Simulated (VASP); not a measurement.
# Si62As (a cell with a defect) in VASP: single point with LDA

Aim: the single point of Si62As (a cell with a defect) with LDA.

All numbers are computed with VASP 6.6.1; they aren't measurements. Logs are shortened: lines on timing, memory, paths and dates and some standing lists are left out, and cuts for length are marked.

### 1 The cell of the first run

The cell holds a defect, 63 atoms: a = 10.860 Å, b = 10.860 Å, c = 10.860 Å, α = 90.00°, β = 90.00°, γ = 90.00°.

### 2 Single point, LDA, collinear spin

The input, INCAR:

```
SYSTEM = Si62As
PREC = Accurate
ENCUT = 520
EDIFF = 1E-7
ISMEAR = 0
SIGMA = 0.05
LREAL = Auto
LASPH = .True.
NELM = 150
ALGO = Normal
ISIF = 2
LWAVE = .False.
LCHARG = .False.
ISPIN = 2
MAGMOM = 0 0 0 0 0 0 0 0 0 0 0 0 0 0 0 0 0 0 0 0 0 0 0 0 0 0 0 0 0 0 0 0 0 0 0 0 0 0 0 0 0 0 0 0 0 0 0 0 0 0 0 0 0 0 0 0 0 0 0 0 0 0 1
LORBIT = 11
NBANDS = 168
LUSENCCL = .False.
```

The input, KPOINTS:

```
regular mesh
0
Gamma
  1 1 1
  0 0 0
```

The input, POSCAR:

```
Si62As
1.0
   10.8600000000      0.0000000000      0.0000000000
    0.0000000000     10.8600000000      0.0000000000
    0.0000000000      0.0000000000     10.8600000000
Si As
62 1
Direct
    0.4999527638      0.0012113229      0.0008656184
    0.6283260492      0.1273524866      0.1256602848
    0.7514368684      0.2527162612      0.0000740178
    0.8750654763      0.3793495819      0.1250725163
    0.7510337359     -0.0001695913      0.2492596069
    0.8745409880      0.1274739411      0.3719661861
    0.0012139585      0.0015883788     -0.0010346237
    0.1264832320      0.1257645405      0.1254187296
    0.2520216456      0.2492536834      0.0008493037
    0.3781935935      0.3774411888      0.1258750210
    0.5034319333      0.5006758874      0.0001034077
    0.6301258530      0.6244813518      0.1249333071
    0.7528819107      0.7498493127     -0.0007142504
    0.8767102663      0.8764875871      0.1234109302
    0.2489071639     -0.0019017520      0.2508028081
    0.3751230638      0.1244222633      0.3748807339
    0.4967441505      0.2457879873      0.2481996816
    0.8752395892      0.6245265325      0.3698345028
    0.5005910805     -0.0002474332      0.4994879170
    0.6252219906      0.1243320088      0.6250522858
    0.7519257409      0.2457049071      0.5035533016
    0.8742460101      0.3775601286      0.6219128671
    0.7493037261     -0.0018223177      0.7514286969
    0.8747615484      0.1258707414      0.8737964463
    0.0006413734      0.5019926601     -0.0004935076
    0.1274216913      0.6259505846      0.1233713597
    0.2523229048      0.7505463184     -0.0011356307
    0.3765289991      0.8755224843      0.1255064264
    0.0000729173      0.2526841557      0.2486563301
    0.1264268733      0.3753641801      0.3740558893
    0.2505290742      0.5000953391      0.2493556736
    0.3782439158      0.6236977985      0.3719478054
    0.5036173796      0.7493284203      0.2487926179
    0.6261115946      0.8759457354      0.3740756317
   -0.0008417189      0.0010446806      0.5002670390
    0.1259803794      0.1251861706      0.6241821720
    0.2504560173      0.2500486824      0.4993232925
    0.3749839181      0.3744584077      0.6251112012
    0.4967480074      0.5007872084      0.5033687356
    0.6282511364      0.6237993674      0.6217519145
    0.7515102320      0.7493377589      0.4964562077
    0.8744608125      0.8755562396      0.6238016398
    0.2500375338     -0.0006581074      0.7500347835
    0.3759308432      0.1252106641      0.8740501792
    0.5008257456      0.2500886652      0.7496492743
    0.6261484279      0.3754277689      0.8736392645
    0.7507876757      0.5002244399      0.7495280907
    0.8768503626      0.6259986045      0.8726861229
    0.0009218621      0.7500015202      0.2472938060
    0.1246194234      0.8738499801      0.3754842619
   -0.0000138918      0.5007912937      0.4966344738
    0.1264786780      0.6238902337      0.6236516856
    0.2520790322      0.7483600847      0.5000393133
    0.3757891138      0.8751149239      0.6243119789
   -0.0007734996      0.2492776326      0.7480624233
    0.1245811172      0.3741102909      0.8755685753
    0.2489322661      0.4986132518      0.7514129063
    0.3765232796      0.6240728289      0.8738146060
    0.5001127279      0.7484016020      0.7480734516
    0.6246679397      0.8737545184      0.8756042233
    0.0013696858      0.7504841528      0.7476901740
    0.1256928192      0.8750673728      0.8743975423
    0.7361198116      0.4855626869      0.2639702690
```

Potentials or basis: VASP PAW LDA potentials, release 64 (Si, As).

The run is started by

```console
cat potpaw_LDA.64/Si/POTCAR potpaw_LDA.64/As/POTCAR > POTCAR
mpirun -np 1 vasp_gam > vasp.out
```

OUTCAR:

```text
SYSTEM = Si62As
   PREC = Accurate
   ENCUT = 520
   EDIFF = 1E-7
   ISMEAR = 0
   LREAL = Auto
   LASPH = .True.
   NELM = 150
   ISIF = 2
   ISPIN = 2
   LORBIT = 11

 ion  position               nearest neighbor table
   1  0.500  0.001  0.001-  28 2.34  44 2.35  60 2.37   2 2.38
   2  0.628  0.127  0.126-  17 2.34   5 2.34   3 2.35   1 2.38
   3  0.751  0.253  0.000-   2 2.35  46 2.35   4 2.35  24 2.36
   4  0.875  0.379  0.125-  25 2.34  29 2.35   3 2.35  63 2.43
   5  0.751  1.000  0.249-  34 2.34   2 2.34   6 2.34  14 2.35
   6  0.875  0.127  0.372-  21 2.34   5 2.34  29 2.35  35 2.38
[... 8 lines left out ...]
  15  0.249  0.998  0.251-  50 2.34   8 2.35  28 2.35  16 2.36
  16  0.375  0.124  0.375-  17 2.32  37 2.35  19 2.35  15 2.36
  17  0.497  0.246  0.248-  16 2.32  10 2.34   2 2.34
[... 43 lines left out ...]
  61  0.001  0.750  0.748-  48 2.34  62 2.36  52 2.36  42 2.36
  62  0.126  0.875  0.874-  43 2.34   7 2.35  61 2.36  27 2.36
  63  0.736  0.486  0.264-  12 2.43  18 2.43   4 2.43

  LATTYP: Found a simple cubic cell.
 ALAT       =    10.8600000000

  Lattice vectors:

 A1 = (  10.8600000000,   0.0000000000,   0.0000000000)
 A2 = (   0.0000000000,  10.8600000000,   0.0000000000)
 A3 = (   0.0000000000,   0.0000000000,  10.8600000000)

Analysis of symmetry for initial positions (statically):
=====================================================================
 Subroutine PRICEL returns:
 Original cell was already a primitive cell.

 Routine SETGRP: Setting up the symmetry group for a
 simple cubic supercell.

 Subroutine GETGRP returns: Found  1 space group operations
 (whereof  1 operations were pure point group operations)
 out of a pool of 48 trial point group operations.

The static configuration has the point symmetry C_1 .

Analysis of symmetry for dynamics (positions and initial velocities):
=====================================================================
 Subroutine PRICEL returns:
 Original cell was already a primitive cell.

 Routine SETGRP: Setting up the symmetry group for a
 simple cubic supercell.

 Subroutine GETGRP returns: Found  1 space group operations
 (whereof  1 operations were pure point group operations)
 out of a pool of 48 trial point group operations.

The dynamic configuration has the point symmetry C_1 .

Analysis of structural, dynamic, and magnetic symmetry:
=====================================================================
 Subroutine PRICEL returns:
 Original cell was already a primitive cell.

 Routine SETGRP: Setting up the symmetry group for a
 simple cubic supercell.

 Subroutine GETGRP returns: Found  1 space group operations
 (whereof  1 operations were pure point group operations)
 out of a pool of 48 trial point group operations.

[... 244 lines left out ...]

  energy without entropy =     -365.47190846  energy(sigma->0) =     -365.49498613

 E-fermi :   6.1692     XC(G=0):  -9.5470

 val. band max:        5.7701772510   @ k =   0.0000   0.0000   0.0000
 cond. band min:       6.1919149740   @ k =   0.0000   0.0000   0.0000
 fundamental gap:      0.4217377230
 Fermi energy:         6.1691738965

 spin component 1

 k-point     1 :       0.0000    0.0000    0.0000
  band No.  band energies     occupation
      1      -6.4317      1.00000
      2      -5.8930      1.00000
      3      -5.2418      1.00000
      4      -5.2411      1.00000
      5      -5.2341      1.00000
      6      -5.2337      1.00000
[... 130 lines left out ...]
    137       6.6823      0.00000
    138       6.8041      0.00000
 Fermi energy:         6.1691738965

 spin component 2

 k-point     1 :       0.0000    0.0000    0.0000
  band No.  band energies     occupation
      1      -6.4317      1.00000
      2      -5.8930      1.00000
      3      -5.2418      1.00000
      4      -5.2411      1.00000
      5      -5.2341      1.00000
      6      -5.2337      1.00000
[... 130 lines left out ...]
    137       6.6823      0.00000
    138       6.8041      0.00000
 [bands above 138 left out]

------------------------ aborting loop because EDIFF is reached ----------------------------------------

  FORCE on cell =-STRESS in cart. coord.  units (eV):
  Direction    XX          YY          ZZ          XY          YZ          ZX
  --------------------------------------------------------------------------------------
  -------------------------------------------------------------------------------------
  Total       -9.1529731     -9.2361977     -9.1366135      4.2659957     -4.2897714     -4.5322057
  in kB      -11.4494148    -11.5535202    -11.4289508      5.3363158     -5.3660566     -5.6693167
  external PRESSURE =     -11.4772953 kB  Pullay stress =       0.0000000 kB

 VOLUME and BASIS-vectors are now :
 -----------------------------------------------------------------------------
  energy-cutoff  :      520.00
  volume of cell :     1280.82
      direct lattice vectors                 reciprocal lattice vectors
    10.860000000  0.000000000  0.000000000     0.092081031  0.000000000  0.000000000
     0.000000000 10.860000000  0.000000000     0.000000000  0.092081031  0.000000000
     0.000000000  0.000000000 10.860000000     0.000000000  0.000000000  0.092081031

 POSITION                                       TOTAL-FORCE (eV/Angst)
 -----------------------------------------------------------------------------------
      5.42949      0.01315      0.00940        -0.005039      0.000460      0.012299
      6.82362      1.38305      1.36467        -0.001346      0.010285     -0.000365
      8.16060      2.74450      0.00080         0.005209      0.011984     -0.009814
      9.50321      4.11974      1.35829         0.012735     -0.019293     -0.017357
      8.15623     10.85816      2.70696        -0.014486      0.000248      0.011885
      9.49752      1.38437      4.03955        -0.002245     -0.001331     -0.004498
[... 55 lines left out ...]
      1.36502      9.50323      9.49596         0.010117      0.006529     -0.007152
      7.99426      5.27321      2.86672        -0.014740     -0.023355      0.024104
 -----------------------------------------------------------------------------------
    total drift:                                0.019440      0.011431     -0.023193

  FREE ENERGIE OF THE ION-ELECTRON SYSTEM (eV)
  ---------------------------------------------------
  free  energy   TOTEN  =      -365.5180638006 eV

  energy  without entropy=     -365.4719084631  energy(sigma->0) =     -365.49498613

 total charge

# of ion       s       p       d       tot
------------------------------------------
    1        0.753   0.946   0.000   1.698
    2        0.748   0.954   0.000   1.702
    3        0.747   0.963   0.000   1.710
    4        0.749   0.932   0.000   1.681
    5        0.746   0.967   0.000   1.713
    6        0.748   0.954   0.000   1.702
[... 55 lines left out ...]
   62        0.745   0.963   0.000   1.708
   63        1.286   1.477   0.037   2.800
--------------------------------------------------
tot         47.756  60.634   0.037 108.427

 magnetization (x)

# of ion       s       p       d       tot
------------------------------------------
    1        0.000   0.000   0.000   0.000
    2       -0.000   0.000   0.000   0.000
    3        0.000   0.000   0.000   0.000
    4        0.000   0.000   0.000   0.000
    5        0.000   0.000   0.000   0.000
    6       -0.000   0.000   0.000   0.000
[... 55 lines left out ...]
   62        0.000  -0.000   0.000  -0.000
   63       -0.000   0.000   0.000   0.000
--------------------------------------------------
tot          0.000   0.000   0.000   0.000
```

Wall time 71 s (1 × NVIDIA H100 80GB with 1 thread of Intel Xeon 8481C, shared host); peak memory 1.8 GiB.

What came out:

* Free energy: -365.5181 eV
* Pressure: -1.1 GPa
* Largest force: 0.037 eV/Å
* Net moment: 0.00 μB per cell
* Valence electrons inside the program's atomic spheres: Si 1.70, 1.71, 1.68, 1.66 (each value once); As 2.80

Forces in eV/Å, atoms in the order of the input:
```
Si  -0.005  0.000  0.012
Si  -0.001  0.010  0.000
Si   0.005  0.012 -0.010
Si   0.013 -0.019 -0.017
Si  -0.014  0.000  0.012
Si  -0.002 -0.001 -0.004
Si  -0.006 -0.012  0.004
Si   0.002 -0.008 -0.002
Si   0.004  0.001  0.008
Si   0.004  0.001 -0.006
Si   0.007  0.008 -0.005
Si  -0.013  0.015 -0.019
Si  -0.001  0.006  0.004
Si   0.003  0.019  0.000
Si  -0.001  0.000 -0.001
Si  -0.003  0.002  0.004
Si  -0.007 -0.007  0.001
Si   0.017  0.016  0.019
Si   0.005  0.012 -0.001
Si  -0.007  0.001  0.006
Si   0.004  0.000  0.005
Si   0.002 -0.004 -0.006
Si   0.001 -0.003  0.002
Si   0.000 -0.011 -0.011
Si   0.002  0.006 -0.004
Si   0.019 -0.003 -0.001
Si  -0.014 -0.007  0.006
Si  -0.008  0.013 -0.002
Si   0.016  0.009 -0.002
Si  -0.014 -0.001  0.003
Si   0.005 -0.003  0.003
Si   0.013 -0.011 -0.004
Si   0.003  0.009 -0.010
Si  -0.003 -0.016  0.002
Si  -0.006  0.014  0.004
Si  -0.014 -0.006 -0.002
Si   0.015 -0.004  0.001
Si   0.006  0.003 -0.002
Si  -0.010  0.011  0.012
Si  -0.002 -0.016 -0.008
Si  -0.001  0.013  0.000
Si   0.014  0.007 -0.002
Si  -0.005 -0.006  0.008
Si   0.001 -0.003  0.017
Si  -0.001 -0.004 -0.019
Si  -0.007 -0.004  0.014
Si  -0.002 -0.003  0.001
Si  -0.001 -0.008 -0.019
Si  -0.003  0.000 -0.006
Si  -0.002 -0.008 -0.015
Si   0.010 -0.001 -0.006
Si   0.009  0.003 -0.001
Si  -0.004 -0.001  0.009
Si   0.004 -0.011 -0.001
Si  -0.005  0.007  0.000
Si  -0.010  0.003  0.008
Si  -0.006  0.009 -0.003
Si   0.000 -0.005 -0.011
Si  -0.007 -0.001 -0.003
Si   0.020 -0.001  0.002
Si  -0.011 -0.004  0.020
Si   0.010  0.007 -0.007
As  -0.015 -0.023  0.024
```

Caveat: the k points lie up to 0.58 Å⁻¹ apart.
